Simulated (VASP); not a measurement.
# InAs (Cm) in VASP: single point with PBE

Aim: the single point of InAs with PBE.

Everything below comes from runs of VASP 6.6.1. Logs are shortened: lines on timing, memory, paths and dates and some standing lists are left out, and cuts for length are marked.

## Step 1: The cell of the first run

Symmetry: Cm, No. 8, monoclinic system. The conventional cell has a = 7.577 Å, b = 4.375 Å, c = 4.375 Å, α = 90.00°, β = 125.26°, γ = 90.00°. In (site symmetry m) has 4 As at 2.52 to 2.84 Å within 3.3 Å. As (site symmetry m) has 4 In at 2.52 to 2.84 Å within 3.3 Å.

## Step 2: Single point, PBE (mode 5 frozen in at -0.082 Å and mode 6 at -0.082 Å (largest displacements))

INCAR

```
SYSTEM = InAs
  PREC = Accurate
  ENCUT = 520
  EDIFF = 1E-6
  ISMEAR = 0
  SIGMA = 0.15
  LREAL = .FALSE.
  LASPH = .TRUE.
  NELM = 100
  ALGO = Normal
  ISIF = 2
  LWAVE = .FALSE.
  LCHARG = .FALSE.
  GGA = PE
  NBANDS = 16
```

KPOINTS

```
regular mesh
0
G
  12 12 12
  0 0 0
```

POSCAR

```
InAs
1.0
    0.0000000000      3.0933796587      3.0933796587
    3.0933796587      0.0000000000      3.0933796587
    3.0933796587      3.0933796587      0.0000000000
In As
1 1
Direct
    0.0172972740      0.0000000000      0.0000000000
    0.7234917763      0.7500000000      0.7500000000
```

Potentials or basis: VASP PAW PBE potentials, release 64 (In_d, As).

Launch:

```sh
> cat potpaw_PBE.64/In_d/POTCAR potpaw_PBE.64/As/POTCAR > POTCAR
> mpirun -np 1 vasp_std > vasp.out
```

OUTCAR:

```text
SYSTEM = InAs
   PREC = Accurate
   ENCUT = 520
   EDIFF = 1E-6
   ISMEAR = 0
   LREAL = .FALSE.
   LASPH = .TRUE.
   NELM = 100
   ISIF = 2
   GGA = PE

 ion  position               nearest neighbor table
   1  0.017  0.000  0.000-   2 2.52   2 2.69   2 2.69   2 2.84
   2  0.723  0.750  0.750-   1 2.52   1 2.69   1 2.69   1 2.84

  LATTYP: Found a face centered cubic cell.
 ALAT       =     6.1867593174

  Lattice vectors:

 A1 = (   0.0000000000,   3.0933796587,   3.0933796587)
 A2 = (   3.0933796587,   0.0000000000,   3.0933796587)
 A3 = (   3.0933796587,   3.0933796587,   0.0000000000)

Analysis of symmetry for initial positions (statically):
=====================================================================
 Subroutine PRICEL returns:
 Original cell was already a primitive cell.

 Routine SETGRP: Setting up the symmetry group for a
 face centered cubic supercell.

 Subroutine GETGRP returns: Found  2 space group operations
 (whereof  2 operations were pure point group operations)
 out of a pool of 48 trial point group operations.

The static configuration has the point symmetry C_1h.

Analysis of symmetry for dynamics (positions and initial velocities):
=====================================================================
 Subroutine PRICEL returns:
 Original cell was already a primitive cell.

 Routine SETGRP: Setting up the symmetry group for a
 face centered cubic supercell.

 Subroutine GETGRP returns: Found  2 space group operations
 (whereof  2 operations were pure point group operations)
 out of a pool of 48 trial point group operations.

The dynamic configuration has the point symmetry C_1h.

 Subroutine INISYM returns: Found  2 space group operations
 (whereof  2 operations are pure point group operations),
 and found     1 'primitive' translations

----------------------------------------------------------------------------------------

                                     Primitive cell

  volume of cell :      59.2011

  direct lattice vectors                    reciprocal lattice vectors
     0.000000000  3.093379659  3.093379659    -0.161635510  0.161635510  0.161635510
     3.093379659  0.000000000  3.093379659     0.161635510 -0.161635510  0.161635510
     3.093379659  3.093379659  0.000000000     0.161635510  0.161635510 -0.161635510

  length of vectors
     4.374699467  4.374699467  4.374699467     0.279960916  0.279960916  0.279960916

  position of ions in fractional coordinates (direct lattice)
     0.017297274  0.000000000  0.000000000
     0.723491776  0.750000000  0.750000000

  ion indices of the primitive-cell ions
   primitive index   ion index
                 1           1
                 2           2

----------------------------------------------------------------------------------------

 KPOINTS: regular mesh

Automatic generation of k-mesh.
 Grid dimensions read from file:
 generate k-points for:   12   12   12

 Generating k-lattice:

  Cartesian coordinates                     Fractional coordinates (reciprocal lattice)
    -0.013469626  0.013469626  0.013469626     0.083333333  0.000000000  0.000000000
     0.013469626 -0.013469626  0.013469626     0.000000000  0.083333333  0.000000000
     0.013469626  0.013469626 -0.013469626     0.000000000  0.000000000  0.083333333

  Length of vectors
     0.023330076  0.023330076  0.023330076

  Shift w.r.t. Gamma in fractional coordinates (k-lattice)
     0.000000000  0.000000000  0.000000000

 Subroutine IBZKPT returns following result:
 ===========================================

 Found    476 irreducible k-points:

 Following reciprocal coordinates:
            Coordinates               Weight
  0.000000  0.000000  0.000000      1.000000
  0.083333  0.000000  0.000000      2.000000
  0.000000  0.083333  0.000000      4.000000
  0.083333  0.083333  0.083333      2.000000
  0.166667  0.000000  0.000000      2.000000
  0.000000  0.166667  0.000000      4.000000
[... 16 lines left out ...]
  0.000000  0.166667  0.083333      4.000000
  0.083333  0.000000  0.166667      4.000000
 [... further k-points ...]
   k-points           NKPTS =    476   k-points in BZ     NKDIM =    476   number of bands    NBANDS=     16
   number of dos      NEDOS =    301   number of ions     NIONS =      2
   total plane-waves  NPLWV =  46656
   dimension x,y,z NGX =    36 NGY =   36 NGZ =   36
   dimension x,y,z NGXF=    72 NGYF=   72 NGZF=   72
   ions per type =               1   1
   NGX,Y,Z   is equivalent  to a cutoff of  13.68, 13.68, 13.68 a.u.
   NGXF,Y,Z  is equivalent  to a cutoff of  27.36, 27.36, 27.36 a.u.
 SYSTEM =  InAs
   PREC   = accura    normal or accurate (medium, high low for compatibility)
   ISTART =      0    job   : 0-new  1-cont  2-samecut
   ICHARG =      2    charge: 1-file 2-atom 10-const
   ISPIN  =      1    spin polarized calculation?
   LNONCOLLINEAR =      F non collinear calculations
   LSORBIT =      F    spin-orbit coupling
   LASPH  =      T    aspherical Exc in radial PAW
   ENCUT  =  520.0 eV  38.22 Ry    6.18 a.u.   8.13  8.13  8.13*2*pi/ulx,y,z
   NELM   =    100;   NELMIN=  2; NELMDL= -5     # of ELM steps
   EDIFF  = 0.1E-05   stopping-criterion for ELM
   LREAL  =      F    real-space projection
   EDIFFG = 0.1E-04   stopping-criterion for IOM
   NSW    =      0    number of steps for IOM
   IBRION =     -1    ionic relax: 0-MD 1-quasi-New 2-CG
   NFREE  =      0    steps in history (QN), initial steepest desc. (CG)
   ISIF   =      2    stress and relaxation
   ISYM   =      2    0-nonsym 1-usesym 2-fastsym
   POTIM  = 0.5000    time-step for ionic-motion
   TEBEG  =    0.0;   TEEND  =   0.0 temperature during run
   PSTRESS=    0.0 pullay stress
   NELECT =      18.0000    total number of electrons
   NUPDOWN=      -1.0000    fix difference up-down
   EMIN   =  10.00;   EMAX   =-10.00  energy-range for DOS
   EFERMI =   0.00;   METHOD = LEGACY
   ISMEAR =     0;   SIGMA  =   0.15  broadening in eV -4-tet -1-fermi 0-gaus
   EFERMI_NEDOS =   21; number of points for ismear=-14 and -15
   IALGO  =     38    algorithm
   IMIX   =      4    mixing-type and parameters
     AMIX     =   0.40;   BMIX     =  1.00
     AMIX_MAG =   1.60;   BMIX_MAG =  1.00
  volume/ion in A,a.u.               =      29.60       199.75
  Fermi-wavevector in a.u.,A,eV,Ry     =   1.100836  2.080278 16.488069  1.211839
  Thomas-Fermi vector in A             =   2.237253
   LORBIT       =      0    0 simple, 1 ext, 2 COOP (PROOUT), +10 PAW based schemes
   GGA     = PE    functional components
   LHFCALC =     F    Hartree Fock is set to
   AEXX    =    0.0000 exact exchange contribution
   IVDW    =     0    specifies the selected vdW correction
   LEPSILON=     F    determine dielectric tensor
   LRPA    =     F    only Hartree local field effects (RPA)
 non-spin polarized calculation
 Gauss-broadening in eV      SIGMA  =   0.15
  energy-cutoff  :      520.00
  volume of cell :       59.20
 maximum number of plane-waves:      1639
 NGX is ok and might be reduce to    36
   NGX = 17   NGY = 17   NGZ = 17

 number of electron      17.9999998 magnetization

 Free energy of the ion-electron system (eV)
  ---------------------------------------------------
  ext. energy  EPLUGINS =         0.00000000
  ---------------------------------------------------
  free energy    TOTEN  =        -7.59610671 eV

  energy without entropy =       -7.59582099  energy(sigma->0) =       -7.59596385

 E-fermi :   4.1695     XC(G=0):  -8.7982

 val. band max:        4.1437746107   @ k =   0.0000   0.0000   0.0000
 cond. band min:       4.3205740083   @ k =   0.5000   0.5000   0.5000
 fundamental gap:      0.1767993976
 Fermi energy:         4.1694799619

 k-point     1 :       0.0000    0.0000    0.0000
  band No.  band energies     occupation
      1     -10.5311      2.00000
      2     -10.4706      2.00000
      3     -10.4581      2.00000
      4     -10.3746      2.00000
      5     -10.3739      2.00000
      6      -7.5964      2.00000
[... 8 lines left out ...]
     15      13.3139      0.00000
     16      13.3299      0.00000

 k-point     2 :       0.0833    0.0000    0.0000
  band No.  band energies     occupation
      1     -10.5366      2.00000
      2     -10.4675      2.00000
      3     -10.4551      2.00000
      4     -10.3748      2.00000
      5     -10.3742      2.00000
      6      -7.5310      2.00000
[... 8 lines left out ...]
     15      12.7368      0.00000
     16      12.7740      0.00000

 k-point     3 :       0.0000    0.0833    0.0000
  band No.  band energies     occupation
      1     -10.5325      2.00000
      2     -10.4732      2.00000
      3     -10.4555      2.00000
      4     -10.3746      2.00000
      5     -10.3738      2.00000
      6      -7.5339      2.00000
[... 8 lines left out ...]
     15      12.7878      0.00000
     16      12.8445      0.00000

 k-point     4 :       0.0833    0.0833    0.0833
  band No.  band energies     occupation
      1     -10.5322      2.00000
      2     -10.4692      2.00000
      3     -10.4613      2.00000
      4     -10.3743      2.00000
      5     -10.3738      2.00000
      6      -7.5369      2.00000
[... 8 lines left out ...]
     15      12.8547      0.00000
     16      12.8850      0.00000
[... 324 lines left out ...]
 k-point    22 :       0.1667    0.0833    0.0000
  band No.  band energies     occupation
      1     -10.5482      2.00000
      2     -10.4655      2.00000
      3     -10.4473      2.00000
      4     -10.3776      2.00000
      5     -10.3722      2.00000
      6      -7.3655      2.00000
[... 8 lines left out ...]
     15      12.4280      0.00000
     16      13.0000      0.00000

 k-point    23 :       0.0000    0.1667    0.0833
  band No.  band energies     occupation
      1     -10.5410      2.00000
      2     -10.4666      2.00000
      3     -10.4558      2.00000
      4     -10.3767      2.00000
      5     -10.3722      2.00000
      6      -7.3721      2.00000
[... 8 lines left out ...]
     15      12.3735      0.00000
     16      13.0998      0.00000

 k-point    24 :       0.0833    0.0000    0.1667
  band No.  band energies     occupation
      1     -10.5376      2.00000
      2     -10.4797      2.00000
      3     -10.4489      2.00000
      4     -10.3772      2.00000
      5     -10.3711      2.00000
      6      -7.3746      2.00000
[... 8 lines left out ...]
     15      12.4491      0.00000
     16      13.1253      0.00000

 [... further k-points ...]

------------------------ aborting loop because EDIFF is reached ----------------------------------------

  FORCE on cell =-STRESS in cart. coord.  units (eV):
  Direction    XX          YY          ZZ          XY          YZ          ZX
  --------------------------------------------------------------------------------------
  -------------------------------------------------------------------------------------
  Total        0.3716610      0.2032766      0.2032766     -0.9026170      0.3132965     -0.9026170
  in kB       10.0583756      5.5013382      5.5013382    -24.4278047      8.4788398    -24.4278028
  external PRESSURE =       7.0203507 kB  Pullay stress =       0.0000000 kB

 VOLUME and BASIS-vectors are now :
 -----------------------------------------------------------------------------
  energy-cutoff  :      520.00
  volume of cell :       59.20
      direct lattice vectors                 reciprocal lattice vectors
     0.000000000  3.093379659  3.093379659    -0.161635510  0.161635510  0.161635510
     3.093379659  0.000000000  3.093379659     0.161635510 -0.161635510  0.161635510
     3.093379659  3.093379659  0.000000000     0.161635510  0.161635510 -0.161635510

 POSITION                                       TOTAL-FORCE (eV/Angst)
 -----------------------------------------------------------------------------------
      0.00000      0.05351      0.05351         0.345618     -0.923142     -0.923142
      4.64007      4.55807      4.55807        -0.345618      0.923142      0.923142
 -----------------------------------------------------------------------------------
    total drift:                                0.000010      0.000051      0.000051

  FREE ENERGIE OF THE ION-ELECTRON SYSTEM (eV)
  ---------------------------------------------------
  free  energy   TOTEN  =        -7.5961067127 eV

  energy  without entropy=       -7.5958209874  energy(sigma->0) =       -7.59596385
```

Wall time 5.7 min (1 thread of Intel Xeon Platinum 8259CL at 2.50GHz (Skylake/Cascade Lake), shared host); peak memory 0.58 GiB.

What came out:

```
Free energy   : -7.5961 eV
Pressure      : 0.7 GPa
Largest force : 1.350 eV/Å
```

Forces in eV/Å, atoms in the order of the input:
```
In   0.346 -0.923 -0.923
As  -0.346  0.923  0.923
```

Levels at points of the mesh, in eV from the Fermi level:
```csv
k point,band 6,band 7,band 8,band 9,band 10,band 11,band 12,band 13
"(0.00, 0.00, 0.00)",-11.77,-0.88,-0.72,-0.30,-0.03,3.38,3.49,3.89
"(0.50, 0.00, 0.00)",-10.40,-6.21,-1.40,-1.00,0.81,4.13,4.78,6.54
"(0.00, 0.50, 0.00)",-10.52,-5.77,-1.57,-0.84,0.48,3.74,4.89,6.39
"(0.50, 0.50, 0.50)",-10.63,-5.30,-1.47,-1.02,0.15,3.82,4.51,6.25
"(0.50, 0.50, 0.00)",-10.06,-5.88,-2.54,-2.29,1.13,1.85,8.26,8.38
"(0.00, 0.50, 0.50)",-10.06,-5.95,-2.44,-2.33,1.28,1.68,8.37,8.44
```

Caveat: the cell differs from its parent crystal (mode 5 frozen in at -0.082 Å and mode 6 at -0.082 Å (largest displacements)); spin-orbit coupling is left out, which moves the levels of the heavy elements; forces of over 1 eV/Å act on the atoms, so gaps and moduli don't describe the material at rest.
